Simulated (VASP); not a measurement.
# Ni (Fd-3m) in VASP: notebook

Runs on Ni. Level: revPBE. Tasks: relaxation of cell and atoms, single point.

Program: VASP 6.6.1. These are calculated values, not measurements. Logs are shortened: lines on timing, memory, paths and dates and some standing lists are left out, and cuts for length are marked.

## Step 1: The cell of the first run

The structure is cubic, space group Fd-3m (No. 227). Conventional cell: a = 4.907 Å, b = 4.907 Å, c = 4.907 Å, α = 90.00°, β = 90.00°, γ = 90.00°. Ni (site symmetry -43m) has 4 Ni at 2.12 Å within 2.8 Å.

This isn't the form of Ni at room conditions, which is fcc.

## Step 2: Relaxation of cell and atoms, revPBE, collinear spin, antiferromagnetic start

Contents of INCAR:

```
SYSTEM = Ni
PREC = Accurate
ENCUT = 600
EDIFF = 1E-6
ISMEAR = -1
SIGMA = 0.05
LREAL = .FALSE.
LASPH = .TRUE.
NELM = 150
ALGO = Normal
ISIF = 3
LWAVE = .FALSE.
LCHARG = .FALSE.
ISPIN = 2
MAGMOM = 0.8 -0.8
LORBIT = 11
LMAXMIX = 4
GGA = RE
IBRION = 2
NSW = 80
EDIFFG = -0.01
```

Contents of KPOINTS:

```
regular mesh
0
G
  11 11 11
  0 0 0
```

Contents of POSCAR:

```
Ni
1.0
    0.0000000000      2.4534603088      2.4534603088
    2.4534603088      0.0000000000      2.4534603088
    2.4534603088      2.4534603088      0.0000000000
Ni
2
Direct
    0.1250000000      0.1250000000      0.1250000000
    0.8750000000      0.8750000000      0.8750000000
```

Potentials or basis: VASP PAW PBE potentials, release 64 (Ni).

Launch:

```bash
$ cat potpaw_PBE.64/Ni/POTCAR > POTCAR
$ mpirun -np 1 vasp_std > vasp.out
```

OUTCAR:

```text
SYSTEM = Ni
   PREC = Accurate
   ENCUT = 600
   EDIFF = 1E-6
   ISMEAR = -1
   LREAL = .FALSE.
   LASPH = .TRUE.
   NELM = 150
   ISIF = 3
   ISPIN = 2
   LORBIT = 11
   GGA = RE
   IBRION = 2
   NSW = 80
   EDIFFG = -0.01

 ion  position               nearest neighbor table
   1  0.125  0.125  0.125-   2 2.12   2 2.12   2 2.12   2 2.12
   2  0.875  0.875  0.875-   1 2.12   1 2.12   1 2.12   1 2.12

  LATTYP: Found a face centered cubic cell.
 ALAT       =     4.9069206176

  Lattice vectors:

 A1 = (   0.0000000000,   2.4534603088,   2.4534603088)
 A2 = (   2.4534603088,   0.0000000000,   2.4534603088)
 A3 = (   2.4534603088,   2.4534603088,   0.0000000000)

Analysis of symmetry for initial positions (statically):
=====================================================================
 Subroutine PRICEL returns:
 Original cell was already a primitive cell.

 Routine SETGRP: Setting up the symmetry group for a
 face centered cubic supercell.

 Subroutine GETGRP returns: Found 48 space group operations
 (whereof 12 operations were pure point group operations)
 out of a pool of 48 trial point group operations.

The static configuration has the point symmetry D_3d.
 The point group associated with its full space group is O_h .

Analysis of symmetry for dynamics (positions and initial velocities):
=====================================================================
 Subroutine PRICEL returns:
 Original cell was already a primitive cell.

 Routine SETGRP: Setting up the symmetry group for a
 face centered cubic supercell.

 Subroutine GETGRP returns: Found 48 space group operations
 (whereof 12 operations were pure point group operations)
 out of a pool of 48 trial point group operations.

The dynamic configuration has the point symmetry D_3d.
 The point group associated with its full space group is O_h .

Analysis of structural, dynamic, and magnetic symmetry:
=====================================================================
 Subroutine PRICEL returns:
 Original cell was already a primitive cell.

 Routine SETGRP: Setting up the symmetry group for a
 face centered cubic supercell.

 Subroutine GETGRP returns: Found 48 space group operations
 (whereof 12 operations were pure point group operations)
 out of a pool of 48 trial point group operations.

The overall configuration has the point symmetry D_3d.
 The point group associated with its full space group is O_h .

 Subroutine INISYM returns: Found 48 space group operations
 (whereof 12 operations are pure point group operations),
 and found     1 'primitive' translations

----------------------------------------------------------------------------------------

                                     Primitive cell

  volume of cell :      29.5370

  direct lattice vectors                    reciprocal lattice vectors
     0.000000000  2.453460309  2.453460309    -0.203793800  0.203793800  0.203793800
     2.453460309  0.000000000  2.453460309     0.203793800 -0.203793800  0.203793800
     2.453460309  2.453460309  0.000000000     0.203793800  0.203793800 -0.203793800

  length of vectors
     3.469716843  3.469716843  3.469716843     0.352981216  0.352981216  0.352981216

  position of ions in fractional coordinates (direct lattice)
     0.125000000  0.125000000  0.125000000
     0.875000000  0.875000000  0.875000000

  ion indices of the primitive-cell ions
   primitive index   ion index
                 1           1
                 2           2

----------------------------------------------------------------------------------------

 KPOINTS: regular mesh

Automatic generation of k-mesh.
 Grid dimensions read from file:
 generate k-points for:   11   11   11

 Generating k-lattice:

  Cartesian coordinates                     Fractional coordinates (reciprocal lattice)
    -0.018526709  0.018526709  0.018526709     0.090909091  0.000000000  0.000000000
     0.018526709 -0.018526709  0.018526709     0.000000000  0.090909091  0.000000000
     0.018526709  0.018526709 -0.018526709     0.000000000  0.000000000  0.090909091

  Length of vectors
     0.032089201  0.032089201  0.032089201

  Shift w.r.t. Gamma in fractional coordinates (k-lattice)
     0.000000000  0.000000000  0.000000000

 Subroutine IBZKPT returns following result:
 ===========================================

 Found     56 irreducible k-points:

 Following reciprocal coordinates:
            Coordinates               Weight
  0.000000  0.000000  0.000000      1.000000
  0.090909  0.000000  0.000000      8.000000
  0.181818  0.000000  0.000000      8.000000
  0.272727  0.000000  0.000000      8.000000
  0.363636  0.000000  0.000000      8.000000
  0.454545  0.000000  0.000000      8.000000
[... 16 lines left out ...]
 -0.272727  0.181818  0.000000     24.000000
 -0.181818  0.181818  0.000000     12.000000
 [... further k-points ...]
   k-points           NKPTS =     56   k-points in BZ     NKDIM =     56   number of bands    NBANDS=     14
   number of dos      NEDOS =    301   number of ions     NIONS =      2
   total plane-waves  NPLWV =  21952
   dimension x,y,z NGX =    28 NGY =   28 NGZ =   28
   dimension x,y,z NGXF=    56 NGYF=   56 NGZF=   56
   ions per type =               2
   NGX,Y,Z   is equivalent  to a cutoff of  13.42, 13.42, 13.42 a.u.
   NGXF,Y,Z  is equivalent  to a cutoff of  26.83, 26.83, 26.83 a.u.
 SYSTEM =  Ni
   PREC   = accura    normal or accurate (medium, high low for compatibility)
   ISTART =      0    job   : 0-new  1-cont  2-samecut
   ICHARG =      2    charge: 1-file 2-atom 10-const
   ISPIN  =      2    spin polarized calculation?
   LNONCOLLINEAR =      F non collinear calculations
   LSORBIT =      F    spin-orbit coupling
   LASPH  =      T    aspherical Exc in radial PAW
   ENCUT  =  600.0 eV  44.10 Ry    6.64 a.u.   6.93  6.93  6.93*2*pi/ulx,y,z
   NELM   =    150;   NELMIN=  2; NELMDL= -5     # of ELM steps
   EDIFF  = 0.1E-05   stopping-criterion for ELM
   LREAL  =      F    real-space projection
   EDIFFG = -.1E-01   stopping-criterion for IOM
   NSW    =     80    number of steps for IOM
   IBRION =      2    ionic relax: 0-MD 1-quasi-New 2-CG
   NFREE  =      1    steps in history (QN), initial steepest desc. (CG)
   ISIF   =      3    stress and relaxation
   ISYM   =      2    0-nonsym 1-usesym 2-fastsym
   POTIM  = 0.5000    time-step for ionic-motion
   TEBEG  =    0.0;   TEEND  =   0.0 temperature during run
   PSTRESS=    0.0 pullay stress
   NELECT =      20.0000    total number of electrons
   NUPDOWN=      -1.0000    fix difference up-down
   EMIN   =  10.00;   EMAX   =-10.00  energy-range for DOS
   EFERMI =   0.00;   METHOD = LEGACY
   ISMEAR =    -1;   SIGMA  =   0.05  broadening in eV -4-tet -1-fermi 0-gaus
   EFERMI_NEDOS =   21; number of points for ismear=-14 and -15
   IALGO  =     38    algorithm
   IMIX   =      4    mixing-type and parameters
     AMIX     =   0.40;   BMIX     =  1.00
     AMIX_MAG =   1.60;   BMIX_MAG =  1.00
  volume/ion in A,a.u.               =      14.77        99.66
  Fermi-wavevector in a.u.,A,eV,Ry     =   1.437570  2.716614 28.117919  2.066609
  Thomas-Fermi vector in A             =   2.556633
   LORBIT       =     11    0 simple, 1 ext, 2 COOP (PROOUT), +10 PAW based schemes
   GGA     = RE    functional components
   LHFCALC =     F    Hartree Fock is set to
   AEXX    =    0.0000 exact exchange contribution
   IVDW    =     0    specifies the selected vdW correction
   LEPSILON=     F    determine dielectric tensor
   LRPA    =     F    only Hartree local field effects (RPA)
 conjugate gradient relaxation of ions
 spin polarized calculation
  energy-cutoff  :      600.00
  volume of cell :       29.54
 maximum number of plane-waves:       998
   NGX = 13   NGY = 13   NGZ = 13

--------------------------------------- Ionic step        1  -------------------------------------------

 number of electron      20.0000015 magnetization       0.0000000

 number of electron      20.0000015 magnetization      -0.0000000

 Free energy of the ion-electron system (eV)
  ---------------------------------------------------
  ext. energy  EPLUGINS =         0.00000000
  ---------------------------------------------------
  free energy    TOTEN  =        -7.46811411 eV

  energy without entropy =       -7.39989118  energy(sigma->0) =       -7.43400264

------------------------ aborting loop because EDIFF is reached ----------------------------------------

  FORCE on cell =-STRESS in cart. coord.  units (eV):
  Direction    XX          YY          ZZ          XY          YZ          ZX
  --------------------------------------------------------------------------------------
  -------------------------------------------------------------------------------------
  Total        2.8968283      2.8968283      2.8968283      0.0000000      0.0000000      0.0000000
  in kB      157.1325766    157.1325766    157.1325766      0.0000000      0.0000000      0.0000000
  external PRESSURE =     157.1325766 kB  Pullay stress =       0.0000000 kB

 VOLUME and BASIS-vectors are now :
 -----------------------------------------------------------------------------
  energy-cutoff  :      600.00
  volume of cell :       29.54
      direct lattice vectors                 reciprocal lattice vectors
     0.000000000  2.453460309  2.453460309    -0.203793800  0.203793800  0.203793800
     2.453460309  0.000000000  2.453460309     0.203793800 -0.203793800  0.203793800
     2.453460309  2.453460309  0.000000000     0.203793800  0.203793800 -0.203793800
[... 8 lines left out ...]
  FREE ENERGIE OF THE ION-ELECTRON SYSTEM (eV)
  ---------------------------------------------------
  free  energy   TOTEN  =        -7.4681141064 eV

  energy  without entropy=       -7.3998911752  energy(sigma->0) =       -7.43400264

--------------------------------------- Ionic step        2  -------------------------------------------

 number of electron      20.0000004 magnetization      -0.0000000

 number of electron      20.0000004 magnetization       0.0000000

 E-fermi :   3.8137     XC(G=0): -10.1093

 val. band max:        3.8111698541   @ k =  -0.2727   0.3636   0.0909
 cond. band min:       3.8203915731   @ k =   0.4545   0.1818   0.0909
 fundamental gap:      0.0092217190
 Fermi energy:         3.8136889692

 spin component 1

 k-point     1 :       0.0000    0.0000    0.0000
  band No.  band energies     occupation
      1      -2.0862      1.00000
      2       1.5705      1.00000
      3       1.5705      1.00000
      4       1.5899      1.00000
      5       1.5899      1.00000
      6       1.5899      1.00000
      7       2.8977      1.00000
      8       2.8977      1.00000
      9       2.8977      1.00000
     10       3.7406      0.81180
     11       3.7406      0.81180
     12      14.9662      0.00000
     13      14.9662      0.00000
     14      14.9662      0.00000
[... 832 lines left out ...]
  FREE ENERGIE OF THE ION-ELECTRON SYSTEM (eV)
  ---------------------------------------------------
  free  energy   TOTEN  =        -7.6226650459 eV

  energy  without entropy=       -7.5426175591  energy(sigma->0) =       -7.58264130

--------------------------------------- Ionic step        3  -------------------------------------------

 number of electron      20.0000011 magnetization       0.0000000

 number of electron      20.0000011 magnetization      -0.0000000

 Free energy of the ion-electron system (eV)
  ---------------------------------------------------
  ext. energy  EPLUGINS =         0.00000000
  ---------------------------------------------------
  free energy    TOTEN  =        -7.65616111 eV

  energy without entropy =       -7.57985549  energy(sigma->0) =       -7.61800830

 E-fermi :   4.4053     XC(G=0): -10.4363

 val. band max:        4.4048383951   @ k =  -0.3636   0.2727   0.0000
 cond. band min:       4.4166148479   @ k =   0.4545   0.1818   0.0909
 fundamental gap:      0.0117764528
 Fermi energy:         4.4053322643

 spin component 1

 k-point     1 :       0.0000    0.0000    0.0000
  band No.  band energies     occupation
      1      -1.8218      1.00000
      2       1.9416      1.00000
      3       1.9416      1.00000
      4       1.9818      1.00000
      5       1.9818      1.00000
      6       1.9818      1.00000
      7       3.3977      1.00000
      8       3.3977      1.00000
      9       3.3977      1.00000
     10       4.3313      0.81476
     11       4.3313      0.81476
     12      16.1132      0.00000
     13      16.1132      0.00000
     14      16.1132      0.00000
[... 825 lines left out ...]
 POSITION                                       TOTAL-FORCE (eV/Angst)
 -----------------------------------------------------------------------------------
      0.64215      0.64215      0.64215         0.000000     -0.000000      0.000000
      4.49508      4.49508      4.49508        -0.000000      0.000000     -0.000000
 -----------------------------------------------------------------------------------
    total drift:                                0.000000      0.000000     -0.000000

  FREE ENERGIE OF THE ION-ELECTRON SYSTEM (eV)
  ---------------------------------------------------
  free  energy   TOTEN  =        -7.6561611088 eV

  energy  without entropy=       -7.5798554929  energy(sigma->0) =       -7.61800830

 reached required accuracy - stopping structural energy minimisation

 total charge

# of ion       s       p       d       tot
------------------------------------------
    1        0.524   0.325   8.344   9.193
    2        0.524   0.325   8.344   9.193
--------------------------------------------------
tot          1.048   0.649  16.688  18.386

 magnetization (x)

# of ion       s       p       d       tot
------------------------------------------
    1        0.000   0.000   0.000   0.000
    2       -0.000  -0.000  -0.000  -0.000
--------------------------------------------------
tot          0.000   0.000   0.000   0.000
```

It took 3.2 min on 1 thread of Oxide Virtual Turin-like, shared host; peak memory 0.16 GiB.

What came out:

| Quantity | Value |
| --- | --- |
| Free energy | -7.6562 eV |
| Relaxed volume | 16.95 Å³/atom |
| Relaxed cell | a = 3.633 Å, b = 3.633 Å, c = 3.633 Å, α = 60.00°, β = 60.00°, γ = 60.00° |
| Space group after relaxing (to 0.1 Å) | Fd-3m (No. 227) |
| Energy gained by relaxing | 94.0 meV/atom |
| Ionic steps | 3 |
| Pressure after relaxing | 0.1 GPa |
| Band gap on the k mesh | zero (filled and empty bands overlap) |
| Net moment | 0.00 μB per cell |
| Valence electrons inside the program's atomic spheres | Ni 9.19 |

The path:
```tsv
step	energy change (eV)	largest force (eV/Å)	pressure (GPa)	volume (Å³)
1	0.0000	0.0000	15.71	29.54
2	-0.1546	0.0000	-4.41	36.17
3	-0.1880	0.0000	0.08	33.89
```

Final structure:
```
CELL_PARAMETERS angstrom
0.00000 2.56861 2.56861
2.56861 0.00000 2.56861
2.56861 2.56861 0.00000
ATOMIC_POSITIONS crystal
Ni 0.12500 0.12500 0.12500
Ni 0.87500 0.87500 0.87500
```

Levels at points of the mesh, in eV from the Fermi level:
Spin up:
```csv
k point,band 6,band 7,band 8,band 9,band 10,band 11,band 12,band 13,band 14
"(0.00, 0.00, 0.00)",-2.42,-1.01,-1.01,-1.01,-0.07,-0.07,11.71,11.71,11.71
```
Spin down:
| k point | band 6 | band 7 | band 8 | band 9 | band 10 | band 11 | band 12 | band 13 | band 14 |
| --- | --- | --- | --- | --- | --- | --- | --- | --- | --- |
| (0.00, 0.00, 0.00) | -2.42 | -1.01 | -1.01 | -1.01 | -0.07 | -0.07 | 11.71 | 11.71 | 11.71 |

Caveat: the moments typed at the start vanished in this run; the PAW data sets were made with another functional, which shifts forces and pressure a little.

(Part 1 of 2 ends here.)
